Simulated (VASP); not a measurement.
# InAs in VASP: single point with PBE

Aim: the single point of InAs with PBE.

All numbers are computed with VASP 6.6.1; they aren't measurements. Logs are shortened: lines on timing, memory, paths and dates and some standing lists are left out, and cuts for length are marked.

**1. The cell of the first run**

The cell holds a slab with vacuum, 16 atoms: a = 8.749 Å, b = 6.187 Å, c = 24.633 Å, α = 90.00°, β = 90.00°, γ = 90.00°.

**2. Single point, PBE**

File INCAR:

```
SYSTEM = InAs
ALGO = Normal
DIPOL = 0.5 0.5 0.458
EDIFF = 1E-6
ENCUT = 400
GGA = PE
GGA_COMPAT = .False.
IDIPOL = 3
ISIF = 2
ISMEAR = 0
LASPH = .True.
LCHARG = .True.
LDIPOL = .True.
LELF = .True.
LREAL = .False.
LVACPOTAV = .True.
LVHAR = .True.
LWAVE = .False.
NBANDS = 86
NELM = 120
NELMDL = -8
PREC = Accurate
SIGMA = 0.1
```

File KPOINTS:

```
k-points
0
Gamma
  2 3 1
  0 0 0
```

File POSCAR:

```
InAs
1.0
    8.7493989414      0.0000000000      0.0000000000
    0.0000000000      6.1867593228      0.0000000000
    0.0000000000      0.0000000000     24.6331492061
In As
8 8
Direct
    0.2500000000      0.5000000000      0.3247656210
    0.7500000000      0.5000000000      0.3247656210
    0.5000000000      0.0000000000      0.4135626205
    0.0000000000      0.0000000000      0.4135626205
    0.7508996476      0.5054154399      0.5075911841
    0.2495335605      0.5057223395      0.5075498867
   -0.0004942965     -0.0531026805      0.5762611784
    0.5004935294     -0.0598378845      0.5735502607
    0.5000000000      0.2500000000      0.3247656210
    0.0000000000      0.2500000000      0.3247656210
    0.7500000000      0.7500000000      0.4135626205
    0.2500000000      0.7500000000      0.4135626205
    0.0002446974      0.2562949570      0.5023815511
    0.5000709838      0.2578858026      0.5025069216
    0.2504179201      0.7266633557      0.6014402079
    0.7496538208      0.7258826363      0.6015194736
```

Potentials or basis: VASP PAW PBE potentials, release 64 (In_d, As).

Run with:

```bash
$ cat potpaw_PBE.64/In_d/POTCAR potpaw_PBE.64/As/POTCAR > POTCAR
$ mpirun -np 1 vasp_std > vasp.out
```

OUTCAR:

```text
SYSTEM = InAs
   EDIFF = 1E-6
   ENCUT = 400
   GGA = PE
   ISIF = 2
   ISMEAR = 0
   LASPH = .True.
   LREAL = .False.
   NELM = 120
   NELMDL = -8
   PREC = Accurate

 ion  position               nearest neighbor table
   1  0.250  0.500  0.325-   9 2.68  10 2.68  12 2.68
   2  0.750  0.500  0.325-   9 2.68  10 2.68  11 2.68
   3  0.500  0.000  0.414-  11 2.68  12 2.68   9 2.68  14 2.71   8 3.96
   4  0.000  0.000  0.414-  11 2.68  12 2.68  10 2.68  13 2.70   7 4.02
   5  0.751  0.505  0.508-  13 2.67  14 2.68  16 2.69  11 2.77   8 3.83   7 3.88
   6  0.250  0.506  0.508-  13 2.67  14 2.68  15 2.69  12 2.76   8 3.83   7 3.89
   7  1.000  0.947  0.576-  13 2.64  16 2.65  15 2.66   5 3.88   6 3.89   4 4.02
   8  0.500  0.940  0.574-  14 2.63  16 2.64  15 2.65   5 3.83   6 3.83   3 3.96
   9  0.500  0.250  0.325-   1 2.68   2 2.68   3 2.68
  10  0.000  0.250  0.325-   1 2.68   2 2.68   4 2.68
  11  0.750  0.750  0.414-   3 2.68   4 2.68   2 2.68   5 2.77
  12  0.250  0.750  0.414-   3 2.68   4 2.68   1 2.68   6 2.76
  13  0.000  0.256  0.502-   7 2.64   5 2.67   6 2.67   4 2.70
  14  0.500  0.258  0.503-   8 2.63   6 2.68   5 2.68   3 2.71
  15  0.250  0.727  0.601-   8 2.65   7 2.66   6 2.69
  16  0.750  0.726  0.602-   8 2.64   7 2.65   5 2.69

  LATTYP: Found a simple orthorhombic cell.
 ALAT       =     6.1867593228
 B/A-ratio  =     1.4142135624
 C/A-ratio  =     3.9815916413

  Lattice vectors:

 A1 = (   0.0000000000,  -6.1867593228,   0.0000000000)
 A2 = (   8.7493989414,   0.0000000000,   0.0000000000)
 A3 = (   0.0000000000,   0.0000000000,  24.6331492061)

Analysis of symmetry for initial positions (statically):
=====================================================================
 Subroutine PRICEL returns:
 Original cell was already a primitive cell.

 Routine SETGRP: Setting up the symmetry group for a
 simple orthorhombic supercell.

 Subroutine GETGRP returns: Found  1 space group operations
 (whereof  1 operations were pure point group operations)
 out of a pool of  8 trial point group operations.

The static configuration has the point symmetry C_1 .

Analysis of symmetry for dynamics (positions and initial velocities):
=====================================================================
 Subroutine PRICEL returns:
 Original cell was already a primitive cell.

 Routine SETGRP: Setting up the symmetry group for a
 simple orthorhombic supercell.

 Subroutine GETGRP returns: Found  1 space group operations
 (whereof  1 operations were pure point group operations)
 out of a pool of  8 trial point group operations.

The dynamic configuration has the point symmetry C_1 .

 Subroutine INISYM returns: Found  1 space group operations
 (whereof  1 operations are pure point group operations),
 and found     1 'primitive' translations

----------------------------------------------------------------------------------------

                                     Primitive cell

  volume of cell :    1333.4028

  direct lattice vectors                    reciprocal lattice vectors
     8.749398941  0.000000000  0.000000000     0.114293565  0.000000000  0.000000000
     0.000000000  6.186759323  0.000000000     0.000000000  0.161635510  0.000000000
     0.000000000  0.000000000 24.633149206     0.000000000  0.000000000  0.040595703

  length of vectors
     8.749398941  6.186759323 24.633149206     0.114293565  0.161635510  0.040595703

  position of ions in fractional coordinates (direct lattice)
     0.250000000  0.500000000  0.324765621
     0.750000000  0.500000000  0.324765621
     0.500000000  0.000000000  0.413562621
     0.000000000  0.000000000  0.413562621
     0.750899648  0.505415440  0.507591184
     0.249533560  0.505722339  0.507549887
[... 8 lines left out ...]
     0.250417920  0.726663356  0.601440208
     0.749653821  0.725882636  0.601519474

  ion indices of the primitive-cell ions
   primitive index   ion index
                 1           1
                 2           2
                 3           3
                 4           4
                 5           5
                 6           6
[... 8 lines left out ...]
                15          15
                16          16

----------------------------------------------------------------------------------------

 KPOINTS: k-points

Automatic generation of k-mesh.
 Grid dimensions read from file:
 generate k-points for:    2    3    1

 Generating k-lattice:

  Cartesian coordinates                     Fractional coordinates (reciprocal lattice)
     0.057146783  0.000000000  0.000000000     0.500000000  0.000000000  0.000000000
     0.000000000  0.053878503  0.000000000     0.000000000  0.333333333  0.000000000
     0.000000000  0.000000000  0.040595703     0.000000000  0.000000000  1.000000000

  Length of vectors
     0.057146783  0.053878503  0.040595703

  Shift w.r.t. Gamma in fractional coordinates (k-lattice)
     0.000000000  0.000000000  0.000000000

 Subroutine IBZKPT returns following result:
 ===========================================

 Found      4 irreducible k-points:

 Following reciprocal coordinates:
            Coordinates               Weight
  0.000000  0.000000  0.000000      1.000000
  0.500000  0.000000  0.000000      1.000000
  0.000000  0.333333  0.000000      2.000000
  0.500000  0.333333  0.000000      2.000000
   k-points           NKPTS =      4   k-points in BZ     NKDIM =      4   number of bands    NBANDS=     86
   number of dos      NEDOS =    301   number of ions     NIONS =     16
   total plane-waves  NPLWV = 388800
   dimension x,y,z NGX =    60 NGY =   40 NGZ =  162
   dimension x,y,z NGXF=   120 NGYF=   80 NGZF=  324
   ions per type =               8   8
   NGX,Y,Z   is equivalent  to a cutoff of  11.40, 10.75, 10.93 a.u.
   NGXF,Y,Z  is equivalent  to a cutoff of  22.80, 21.50, 21.87 a.u.
 SYSTEM =  InAs
   PREC   = accura    normal or accurate (medium, high low for compatibility)
   ISTART =      0    job   : 0-new  1-cont  2-samecut
   ICHARG =      2    charge: 1-file 2-atom 10-const
   ISPIN  =      1    spin polarized calculation?
   LNONCOLLINEAR =      F non collinear calculations
   LSORBIT =      F    spin-orbit coupling
   LASPH  =      T    aspherical Exc in radial PAW
   ENCUT  =  400.0 eV  29.40 Ry    5.42 a.u.  14.27 10.09 40.17*2*pi/ulx,y,z
   NELM   =    120;   NELMIN=  2; NELMDL= -8     # of ELM steps
   EDIFF  = 0.1E-05   stopping-criterion for ELM
   LREAL  =      F    real-space projection
   EDIFFG = 0.1E-04   stopping-criterion for IOM
   NSW    =      0    number of steps for IOM
   IBRION =     -1    ionic relax: 0-MD 1-quasi-New 2-CG
   NFREE  =      0    steps in history (QN), initial steepest desc. (CG)
   ISIF   =      2    stress and relaxation
   ISYM   =      2    0-nonsym 1-usesym 2-fastsym
   POTIM  = 0.5000    time-step for ionic-motion
   TEBEG  =    0.0;   TEEND  =   0.0 temperature during run
   PSTRESS=    0.0 pullay stress
   NELECT =     144.0000    total number of electrons
   NUPDOWN=      -1.0000    fix difference up-down
   EMIN   =  10.00;   EMAX   =-10.00  energy-range for DOS
   EFERMI =   0.00;   METHOD = LEGACY
   ISMEAR =     0;   SIGMA  =   0.10  broadening in eV -4-tet -1-fermi 0-gaus
   EFERMI_NEDOS =   21; number of points for ismear=-14 and -15
   IALGO  =     38    algorithm
   IMIX   =      4    mixing-type and parameters
     AMIX     =   0.40;   BMIX     =  1.00
     AMIX_MAG =   1.60;   BMIX_MAG =  1.00
  volume/ion in A,a.u.               =      83.34       562.39
  Fermi-wavevector in a.u.,A,eV,Ry     =   0.779606  1.473242  8.269425  0.607786
  Thomas-Fermi vector in A             =   1.882745
   LORBIT       =      0    0 simple, 1 ext, 2 COOP (PROOUT), +10 PAW based schemes
   GGA     = PE    functional components
   LHFCALC =     F    Hartree Fock is set to
   AEXX    =    0.0000 exact exchange contribution
   IVDW    =     0    specifies the selected vdW correction
   LEPSILON=     F    determine dielectric tensor
   LRPA    =     F    only Hartree local field effects (RPA)
 non-spin polarized calculation
 Gauss-broadening in eV      SIGMA  =   0.10
  energy-cutoff  :      400.00
  volume of cell :     1333.40
 maximum number of plane-waves:     24246
 NGX is ok and might be reduce to    60

 number of electron     143.9999931 magnetization

 dipolmoment           0.000000      0.000000      0.046868 electrons x Angstroem

 Free energy of the ion-electron system (eV)
  ---------------------------------------------------
  ext. energy  EPLUGINS =         0.00000000
  ---------------------------------------------------
  free energy    TOTEN  =       -57.35763051 eV

  energy without entropy =      -57.35757200  energy(sigma->0) =      -57.35760126

 E-fermi :  -1.4622     XC(G=0):  -3.6949

 val. band max:       -1.7027027287   @ k =   0.0000   0.0000   0.0000
 cond. band min:      -1.2219110113   @ k =   0.0000   0.0000   0.0000
 fundamental gap:      0.4807917173
 Fermi energy:        -1.4622213074

 k-point     1 :       0.0000    0.0000    0.0000
  band No.  band energies     occupation
      1     -16.1411      2.00000
      2     -16.1386      2.00000
      3     -16.0929      2.00000
      4     -16.0920      2.00000
      5     -16.0819      2.00000
      6     -16.0758      2.00000
[... 76 lines left out ...]
     83       1.1109      0.00000
     84       1.2378      0.00000

 k-point     2 :       0.5000    0.0000    0.0000
  band No.  band energies     occupation
      1     -16.1379      2.00000
      2     -16.1365      2.00000
      3     -16.0910      2.00000
      4     -16.0907      2.00000
      5     -16.0758      2.00000
      6     -16.0756      2.00000
[... 76 lines left out ...]
     83       1.5806      0.00000
     84       1.5879      0.00000

 k-point     3 :       0.0000    0.3333    0.0000
  band No.  band energies     occupation
      1     -16.1511      2.00000
      2     -16.1263      2.00000
      3     -16.0884      2.00000
      4     -16.0881      2.00000
      5     -16.0825      2.00000
      6     -16.0751      2.00000
[... 76 lines left out ...]
     83       1.2968      0.00000
     84       1.8011      0.00000

 k-point     4 :       0.5000    0.3333    0.0000
  band No.  band energies     occupation
      1     -16.1391      2.00000
      2     -16.1371      2.00000
      3     -16.0879      2.00000
      4     -16.0876      2.00000
      5     -16.0761      2.00000
      6     -16.0758      2.00000
[... 76 lines left out ...]
     83       2.1524      0.00000
     84       2.1614      0.00000
 [bands above 84 left out]

------------------------ aborting loop because EDIFF is reached ----------------------------------------

  FORCE on cell =-STRESS in cart. coord.  units (eV):
  Direction    XX          YY          ZZ          XY          YZ          ZX
  --------------------------------------------------------------------------------------
  -------------------------------------------------------------------------------------
  Total       -2.3562563     -3.1268351      0.1385497     -0.0032581      2.7291711     -0.0017126
  in kB       -2.8312077     -3.7571123      0.1664772     -0.0039149      3.2792911     -0.0020578
  external PRESSURE =      -2.1406143 kB  Pullay stress =       0.0000000 kB

 VOLUME and BASIS-vectors are now :
 -----------------------------------------------------------------------------
  energy-cutoff  :      400.00
  volume of cell :     1333.40
      direct lattice vectors                 reciprocal lattice vectors
     8.749398941  0.000000000  0.000000000     0.114293565  0.000000000  0.000000000
     0.000000000  6.186759323  0.000000000     0.000000000  0.161635510  0.000000000
     0.000000000  0.000000000 24.633149206     0.000000000  0.000000000  0.040595703

 POSITION                                       TOTAL-FORCE (eV/Angst)
 -----------------------------------------------------------------------------------
      2.18735      3.09338      8.00000         0.004445     -0.839552      1.015405
      6.56205      3.09338      8.00000        -0.004238     -0.839577      1.016202
      4.37470      0.00000     10.18735         0.000827      0.325827      0.127369
      0.00000      0.00000     10.18735        -0.001119      0.287397      0.110022
      6.56992      3.12688     12.50357         0.003264      0.007807     -0.015464
      2.18327      3.12878     12.50255        -0.009580      0.014150      0.004183
[... 8 lines left out ...]
      2.19101      4.49569     14.81537        -0.027451      0.025020      0.045341
      6.55902      4.49086     14.81732         0.025711      0.019483      0.058223
 -----------------------------------------------------------------------------------
    total drift:                                0.000665     -0.000246      0.000360

  FREE ENERGIE OF THE ION-ELECTRON SYSTEM (eV)
  ---------------------------------------------------
  free  energy   TOTEN  =       -57.3576305067 eV

  energy  without entropy=      -57.3575720046  energy(sigma->0) =      -57.35760126

 vacuum level on the upper side and lower side of the slab         3.099         2.942
```

Wall time 18 min (1 thread of Oxide Virtual Turin-like, shared host); peak memory 0.83 GiB.

What came out:

```yaml
Free_energy: -57.3576 eV
Largest_force: 1.318 eV/Å
Band_gap_on_the_k_mesh: 0.48 eV
```

Forces in eV/Å, atoms in the order of the input:
```
In   0.004 -0.840  1.015
In  -0.004 -0.840  1.016
In   0.001  0.326  0.127
In  -0.001  0.287  0.110
In   0.003  0.008 -0.015
In  -0.010  0.014  0.004
In   0.026 -0.099 -0.127
In  -0.023  0.003  0.009
As   0.000  0.210 -1.063
As   0.000  0.211 -1.049
As   0.001  0.311 -0.100
As   0.000  0.313 -0.106
As  -0.005  0.028  0.071
As   0.009  0.022  0.002
As  -0.027  0.025  0.045
As   0.026  0.019  0.058
```

Caveat: semilocal functionals underestimate gaps, and a narrow one can read as zero; spin-orbit coupling is left out, which moves the levels of the heavy elements.
